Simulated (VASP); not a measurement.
# Al2O3 (R3m) in VASP: single point with LDA

Aim: the single point of Al2O3 with LDA.

Program: VASP 6.6.1. These are calculated values, not measurements. Logs are shortened: lines on timing, memory, paths and dates and some standing lists are left out, and cuts for length are marked.

**1. The cell of the first run**

It takes space group R3m (No. 160, trigonal). The conventional cell has a = 2.988 Å, b = 2.988 Å, c = 17.154 Å, α = 90.00°, β = 90.00°, γ = 120.00°. Within 2.6 Å of Al (site symmetry 3m) lie 6 O at 1.95 to 1.97 Å. Within 2.3 Å of Al (site symmetry 3m) lie 5 O at 1.73 to 1.94 Å. O (site symmetry 3m) has 3 Al at 1.73 Å within 2.3 Å. Within 2.6 Å of O (site symmetry 3m) lie 4 Al at 1.91 to 1.97 Å and 6 O at 2.54 to 2.59 Å. O (site symmetry 3m) has 4 Al at 1.94 to 1.95 Å and 6 O at 2.54 to 2.58 Å within 2.6 Å.

**2. Single point, LDA**

File POSCAR:

```
Al2O3
1.0
    1.4941055289      0.8626222293      5.7179742727
   -1.4941055289      0.8626222293      5.7179742727
    0.0000000000     -1.7252444586      5.7179742727
Al O
2 3
Direct
    0.8070212899      0.8070212899      0.8070212899
    0.3066584394      0.3066584394      0.3066584394
    0.9718615800      0.9718615800      0.9718615800
    0.4178912124      0.4178912124      0.4178912124
    0.1935664583      0.1935664583      0.1935664583
```

File INCAR.step1:

```
SYSTEM = Al2O3
ALGO = Normal
EDIFF = 1E-6
ENCUT = 520
GGA = CA
GGA_COMPAT = .False.
ISIF = 2
ISMEAR = 0
LASPH = .True.
LCHARG = .True.
LORBIT = 11
LREAL = .False.
LWAVE = .False.
NBANDS = 20
NEDOS = 2001
NELM = 120
PREC = Accurate
SIGMA = 0.02
```

File KPOINTS.step1:

```
k-points
0
Gamma
  12 12 12
  0 0 0
```

File INCAR.step2:

```
SYSTEM = Al2O3
ALGO = Normal
EDIFF = 1E-6
ENCUT = 520
GGA = CA
GGA_COMPAT = .False.
ICHARG = 11
ISIF = 2
ISMEAR = -5
LASPH = .True.
LCHARG = .False.
LORBIT = 11
LREAL = .False.
LWAVE = .False.
NEDOS = 2001
NELM = 120
PREC = Accurate
SIGMA = 0.02
```

File KPOINTS.step2:

```
k-points
0
Gamma
  18 18 18
  0 0 0
```

Potentials or basis: VASP PAW LDA potentials, release 64 (Al, O).

The run is started by

```
$ cat potpaw_LDA.64/Al/POTCAR potpaw_LDA.64/O/POTCAR > POTCAR
$ cp INCAR.step1 INCAR
$ cp KPOINTS.step1 KPOINTS
$ mpirun -np 1 vasp_std > vasp.out
$ cp INCAR.step2 INCAR
$ cp KPOINTS.step2 KPOINTS
$ mpirun -np 1 vasp_std > vasp.out
```

OUTCAR:

```text
SYSTEM = Al2O3
   EDIFF = 1E-6
   ENCUT = 520
   GGA = CA
   ICHARG = 11
   ISIF = 2
   ISMEAR = -5
   LASPH = .True.
   LORBIT = 11
   LREAL = .False.
   NELM = 120
   PREC = Accurate

 ion  position               nearest neighbor table
   1  0.807  0.807  0.807-   5 1.95   5 1.95   5 1.95   4 1.97   4 1.97   4 1.97   2 3.33   2 3.33
                             2 3.33   2 3.34   2 3.34   2 3.34
   2  0.307  0.307  0.307-   3 1.73   3 1.73   3 1.73   4 1.91   5 1.94   1 3.33   1 3.33   1 3.33
                             1 3.34   1 3.34   1 3.34
   3  0.972  0.972  0.972-   2 1.73   2 1.73   2 1.73
   4  0.418  0.418  0.418-   2 1.91   1 1.97   1 1.97   1 1.97
   5  0.194  0.194  0.194-   2 1.94   1 1.95   1 1.95   1 1.95

  LATTYP: Found a trigonal (rhomboedric) cell.
 ALAT       =     5.9725788589
 COS(alpha) =     0.8748390773

  Lattice vectors:

 A1 = (   1.4941055289,   0.8626222293,   5.7179742727)
 A2 = (  -1.4941055289,   0.8626222293,   5.7179742727)
 A3 = (   0.0000000000,  -1.7252444586,   5.7179742727)

Analysis of symmetry for initial positions (statically):
=====================================================================
 Subroutine PRICEL returns:
 Original cell was already a primitive cell.

 Routine SETGRP: Setting up the symmetry group for a
 trigonal (rhombohedral) supercell.

 Subroutine GETGRP returns: Found  6 space group operations
 (whereof  6 operations were pure point group operations)
 out of a pool of 12 trial point group operations.

The static configuration has the point symmetry C_3v.

Analysis of symmetry for dynamics (positions and initial velocities):
=====================================================================
 Subroutine PRICEL returns:
 Original cell was already a primitive cell.

 Routine SETGRP: Setting up the symmetry group for a
 trigonal (rhombohedral) supercell.

 Subroutine GETGRP returns: Found  6 space group operations
 (whereof  6 operations were pure point group operations)
 out of a pool of 12 trial point group operations.

The dynamic configuration has the point symmetry C_3v.

 Subroutine INISYM returns: Found  6 space group operations
 (whereof  6 operations are pure point group operations),
 and found     1 'primitive' translations

----------------------------------------------------------------------------------------

                                     Primitive cell

  volume of cell :      44.2176

  direct lattice vectors                    reciprocal lattice vectors
     1.494105529  0.862622229  5.717974273     0.334648383  0.193209334  0.058295704
    -1.494105529  0.862622229  5.717974273    -0.334648383  0.193209334  0.058295704
     0.000000000 -1.725244459  5.717974273     0.000000000 -0.386418669  0.058295704

  length of vectors
     5.972578859  5.972578859  5.972578859     0.390791219  0.390791219  0.390791219

  position of ions in fractional coordinates (direct lattice)
     0.807021290  0.807021290  0.807021290
     0.306658439  0.306658439  0.306658439
     0.971861580  0.971861580  0.971861580
     0.417891212  0.417891212  0.417891212
     0.193566458  0.193566458  0.193566458

  ion indices of the primitive-cell ions
   primitive index   ion index
                 1           1
                 2           2
                 3           3
                 4           4
                 5           5

----------------------------------------------------------------------------------------

 KPOINTS: k-points

Automatic generation of k-mesh.
 Grid dimensions read from file:
 generate k-points for:   18   18   18

 Generating k-lattice:

  Cartesian coordinates                     Fractional coordinates (reciprocal lattice)
     0.018591577  0.010733852  0.003238650     0.055555556  0.000000000 -0.000000000
    -0.018591577  0.010733852  0.003238650     0.000000000  0.055555556 -0.000000000
     0.000000000 -0.021467704  0.003238650    -0.000000000 -0.000000000  0.055555556

  Length of vectors
     0.021710623  0.021710623  0.021710623

  Shift w.r.t. Gamma in fractional coordinates (k-lattice)
     0.000000000  0.000000000  0.000000000

 TETIRR: Found   2916 inequivalent tetrahedra from    34992

 Subroutine IBZKPT returns following result:
 ===========================================

 Found    580 irreducible k-points:

 Following reciprocal coordinates:
            Coordinates               Weight
  0.000000  0.000000  0.000000      1.000000
  0.055556  0.000000 -0.000000      6.000000
  0.111111  0.000000 -0.000000      6.000000
  0.166667  0.000000 -0.000000      6.000000
  0.222222  0.000000  0.000000      6.000000
  0.277778  0.000000  0.000000      6.000000
[... 16 lines left out ...]
 -0.277778  0.055556  0.000000     12.000000
 -0.222222  0.055556 -0.000000     12.000000
 [... further k-points ...]
   k-points           NKPTS =    580   k-points in BZ     NKDIM =    580   number of bands    NBANDS=     16
   number of dos      NEDOS =   2001   number of ions     NIONS =      5
   total plane-waves  NPLWV = 110592
   dimension x,y,z NGX =    48 NGY =   48 NGZ =   48
   dimension x,y,z NGXF=    96 NGYF=   96 NGZF=   96
   ions per type =               2   3
   NGX,Y,Z   is equivalent  to a cutoff of  13.36, 13.36, 13.36 a.u.
   NGXF,Y,Z  is equivalent  to a cutoff of  26.72, 26.72, 26.72 a.u.
 SYSTEM =  Al2O3
   PREC   = accura    normal or accurate (medium, high low for compatibility)
   ISTART =      0    job   : 0-new  1-cont  2-samecut
   ICHARG =     11    charge: 1-file 2-atom 10-const
   ISPIN  =      1    spin polarized calculation?
   LNONCOLLINEAR =      F non collinear calculations
   LSORBIT =      F    spin-orbit coupling
   LASPH  =      T    aspherical Exc in radial PAW
   ENCUT  =  520.0 eV  38.22 Ry    6.18 a.u.  11.11 11.11 11.11*2*pi/ulx,y,z
   NELM   =    120;   NELMIN=  2; NELMDL=  0     # of ELM steps
   EDIFF  = 0.1E-05   stopping-criterion for ELM
   LREAL  =      F    real-space projection
   EDIFFG = 0.1E-04   stopping-criterion for IOM
   NSW    =      0    number of steps for IOM
   IBRION =     -1    ionic relax: 0-MD 1-quasi-New 2-CG
   NFREE  =      0    steps in history (QN), initial steepest desc. (CG)
   ISIF   =      2    stress and relaxation
   ISYM   =      2    0-nonsym 1-usesym 2-fastsym
   POTIM  = 0.5000    time-step for ionic-motion
   TEBEG  =    0.0;   TEEND  =   0.0 temperature during run
   PSTRESS=    0.0 pullay stress
   NELECT =      24.0000    total number of electrons
   NUPDOWN=      -1.0000    fix difference up-down
   EMIN   =  10.00;   EMAX   =-10.00  energy-range for DOS
   EFERMI =   0.00;   METHOD = LEGACY
   ISMEAR =    -5;   SIGMA  =   0.02  broadening in eV -4-tet -1-fermi 0-gaus
   EFERMI_NEDOS =   21; number of points for ismear=-14 and -15
   IALGO  =     38    algorithm
   IMIX   =      4    mixing-type and parameters
     AMIX     =   0.40;   BMIX     =  1.00
     AMIX_MAG =   1.60;   BMIX_MAG =  1.00
  volume/ion in A,a.u.               =       8.84        59.68
  Fermi-wavevector in a.u.,A,eV,Ry     =   1.335406  2.523552 24.263409  1.783310
  Thomas-Fermi vector in A             =   2.464113
   LORBIT       =     11    0 simple, 1 ext, 2 COOP (PROOUT), +10 PAW based schemes
   GGA     = CA    functional components
   LHFCALC =     F    Hartree Fock is set to
   AEXX    =    0.0000 exact exchange contribution
   IVDW    =     0    specifies the selected vdW correction
   LEPSILON=     F    determine dielectric tensor
   LRPA    =     F    only Hartree local field effects (RPA)
 non-spin polarized calculation
 Fermi weights with tetrahedron method with Bloechl corrections
  energy-cutoff  :      520.00
  volume of cell :       44.22
 maximum number of plane-waves:      1227
 NGX is ok and might be reduce to    48

 number of electron      24.0000000 magnetization

 Free energy of the ion-electron system (eV)
  ---------------------------------------------------
  ext. energy  EPLUGINS =         0.00000000
  ---------------------------------------------------
  free energy    TOTEN  =       -40.96423181 eV

  energy without entropy =      -40.96423181  energy(sigma->0) =      -40.96423181

 E-fermi :   6.2525     XC(G=0): -11.9233

 val. band max:        6.2381715693   @ k =   0.0000   0.0000   0.0000
 cond. band min:      10.5987724033   @ k =   0.0000   0.0000   0.0000
 fundamental gap:      4.3606008340
 Fermi energy:         6.2524998852

 k-point     1 :       0.0000    0.0000    0.0000
  band No.  band energies     occupation
      1     -13.4997      2.00000
      2     -11.6545      2.00000
      3     -10.4931      2.00000
      4       1.0935      2.00000
      5       1.6740      2.00000
      6       2.3050      2.00000
[... 8 lines left out ...]
     15      14.0535      0.00000
     16      18.5629      0.00000

 k-point     2 :       0.0556    0.0000   -0.0000
  band No.  band energies     occupation
      1     -13.4649      2.00000
      2     -11.6360      2.00000
      3     -10.4779      2.00000
      4       1.0023      2.00000
      5       1.6526      2.00000
      6       2.2839      2.00000
[... 8 lines left out ...]
     15      14.1259      0.00000
     16      18.4759      0.00000
[... 387 lines left out ...]
      5       0.6998      2.00000
      6       1.4951      2.00000
[... 8 lines left out ...]
     15      15.6639      0.00000
     16      17.5605      0.00000

 k-point    24 :      -0.2222    0.0556   -0.0000
  band No.  band energies     occupation
      1     -12.8505      2.00000
      2     -11.2916      2.00000
      3     -10.2912      2.00000
      4      -0.2003      2.00000
      5       0.9681      2.00000
      6       1.7161      2.00000
[... 8 lines left out ...]
     15      15.4749      0.00000
     16      17.3921      0.00000

 [... further k-points ...]

------------------------ aborting loop because EDIFF is reached ----------------------------------------

  FORCE on cell =-STRESS in cart. coord.  units (eV):
  Direction    XX          YY          ZZ          XY          YZ          ZX
  --------------------------------------------------------------------------------------
  -------------------------------------------------------------------------------------
  Total        0.3324328      0.3324328      0.1487246      0.0000000      0.0000000     -0.0000000
  in kB       12.0453409     12.0453409      5.3888739      0.0000000      0.0000000     -0.0000000
  external PRESSURE =       9.8265185 kB  Pullay stress =       0.0000000 kB

 VOLUME and BASIS-vectors are now :
 -----------------------------------------------------------------------------
  energy-cutoff  :      520.00
  volume of cell :       44.22
      direct lattice vectors                 reciprocal lattice vectors
     1.494105529  0.862622229  5.717974273     0.334648383  0.193209334  0.058295704
    -1.494105529  0.862622229  5.717974273    -0.334648383  0.193209334  0.058295704
     0.000000000 -1.725244459  5.717974273     0.000000000 -0.386418669  0.058295704

 POSITION                                       TOTAL-FORCE (eV/Angst)
 -----------------------------------------------------------------------------------
      0.00000      0.00000     13.84358         0.000000      0.000000     -0.001521
      0.00000      0.00000      5.26040         0.000000      0.000000     -0.004202
      0.00000      0.00000     16.67124         0.000000      0.000000     -0.001237
      0.00000      0.00000      7.16847         0.000000      0.000000     -0.000184
      0.00000      0.00000      3.32042         0.000000     -0.000000      0.007144
 -----------------------------------------------------------------------------------
    total drift:                               -0.000000      0.000000     -0.000086

  FREE ENERGIE OF THE ION-ELECTRON SYSTEM (eV)
  ---------------------------------------------------
  free  energy   TOTEN  =       -40.9642318093 eV

  energy  without entropy=      -40.9642318093  energy(sigma->0) =      -40.96423181

 total charge

# of ion       s       p       d       tot
------------------------------------------
    1        0.306   0.371   0.000   0.677
    2        0.353   0.487   0.000   0.840
    3        1.547   3.720   0.000   5.266
    4        1.537   3.576   0.000   5.114
    5        1.538   3.587   0.000   5.124
--------------------------------------------------
tot          5.281  11.741   0.000  17.022
```

It took 24 min on 1 thread of AMD EPYC 9755, shared host; peak memory 0.46 GiB.

Results:

```
Valence electrons inside the program's atomic spheres : Al 0.68, 0.84; O 5.27, 5.11, 5.12
```
